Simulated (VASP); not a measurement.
Here is a VASP 6.6.1 calculation.

File INCAR:

```
SYSTEM = SnO2
PREC = Accurate ; ENCUT = 520
EDIFF = 1E-6 ; ISMEAR = 0
SIGMA = 0.05 ; LREAL = .FALSE.
LASPH = .TRUE. ; NELM = 120
ALGO = Normal ; ISIF = 2
LWAVE = .FALSE. ; LCHARG = .TRUE.
LDIPOL = .TRUE. ; IDIPOL = 3
DIPOL = 0.5 0.5 0.367 ; GGA = PE
IVDW = 12 ; LELF = .TRUE.
LVHAR = .TRUE. ; LVACPOTAV = .TRUE.
NBANDS = 35 ; GGA_COMPAT = .FALSE.
NELMDL = -8
```

The input KPOINTS:

```
regular mesh
0
G
  9 9 1
  0 0 0
```

POSCAR

```
SnO2
1.0
    3.0899079912      0.0000000000      0.0000000000
   -1.5449539956      2.6759388157      0.0000000000
    0.0000000000      0.0000000000     22.4214622720
Sn O
2 4
Direct
    0.0000000000      0.0000000000      0.2555750155
    0.6666666667      1.5000000000      0.4790542460
    0.3333333333      0.6666666667      0.3104494725
    0.3333333333      0.6666666667      0.2007005585
    0.3333333333      0.8333333333      0.5339287031
    0.3333333333      0.8333333333      0.4241797890
```

Potentials or basis: VASP PAW PBE potentials, release 64 (Sn_d, O).

The run is started by

```console
$ cat potpaw_PBE.64/Sn_d/POTCAR potpaw_PBE.64/O/POTCAR > POTCAR
$ mpirun -np 1 vasp_std > vasp.out
```

(1) Estimate the band gap on the k mesh.

(2) What does it give for the largest force?

(3) Predict the dispersion energy per atom.

## Answers

(1) 0.13 eV (least direct gap 0.79 eV).

(2) 0.209 eV/Å.

(3) -0.153 eV.

Caveat: the cell differs from its parent crystal (layers slid over each other); semilocal functionals underestimate gaps, and a narrow one can read as zero; spin-orbit coupling is left out, which moves the levels of the heavy elements.

Cost: the PBE+D3(BJ) single point behind this (6 atoms in its input) took 11 min (wall time) on one MPI rank of virtual AMD Turin. The host was shared, so the time is rough.
